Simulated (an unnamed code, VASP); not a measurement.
# BiH4: VASP beside the unnamed code

```
Bi H
1.0
     3.46644    0.00000    0.00000
     0.00000    3.46644    0.00000
     0.00000    0.00000    5.08024
Bi H
1 4
Direct
  0.00000 0.00000 0.00000
  0.00000 0.00000 0.50000
  0.50000 0.50000 0.00000
  0.00000 0.50000 0.50000
  0.50000 0.00000 0.50000
```

Alike in both runs: task relaxation of cell and atoms; functional PBE; k mesh 6 × 6 × 4; occupations gaussian, width 0.1 eV; no spin polarisation.

|  | VASP | unnamed code |
| --- | --- | --- |
| version | VASP 6.6.1 | unnamed code |
| potentials or method | VASP PAW PBE potentials, release 64 (Bi_d, H), cutoff 600 eV | scalar-relativistic, plane waves, PAW |
| valence electrons in the cell | 19 | 19 |

|  | VASP | unnamed code | unnamed code less VASP |
| --- | --- | --- | --- |
| gap on the k mesh at the Fermi level, each at its own relaxed structure (eV) | none | none | - |
| relaxed volume (Å³/atom) | 9.59 | 9.62 | +0.026 |
| relaxed cell length with the largest relative difference (Å) | 3.300 | 3.308 | +0.0082 |

A gap of «none» marks a metal or a gap that the smearing closes.

Neither program's run includes spin-orbit coupling. Noted on VASP's run: the volume moved by over 15 %.

Time and hardware:

|  | VASP | unnamed code |
| --- | --- | --- |
| wall time | not given | 8.4 s |
| run on | 1 core | 1 thread |
| processor | Intel Xeon Platinum 8488C (Sapphire Rapids) | Arm Neoverse V2 |
| launch command | `mpirun -np 1 vasp_std > vasp.out` | `dft run input.yaml --threads 1 --pin off --max-ram 2560MiB --backend cpu --events-out ev --progress --plain --runs-dir out` |

Each time is that of a single run on a shared host, so it is rough. The unnamed code's time covers its whole relaxation, of 6 steps. The unnamed code was a development build. These times show the scale of the cost.
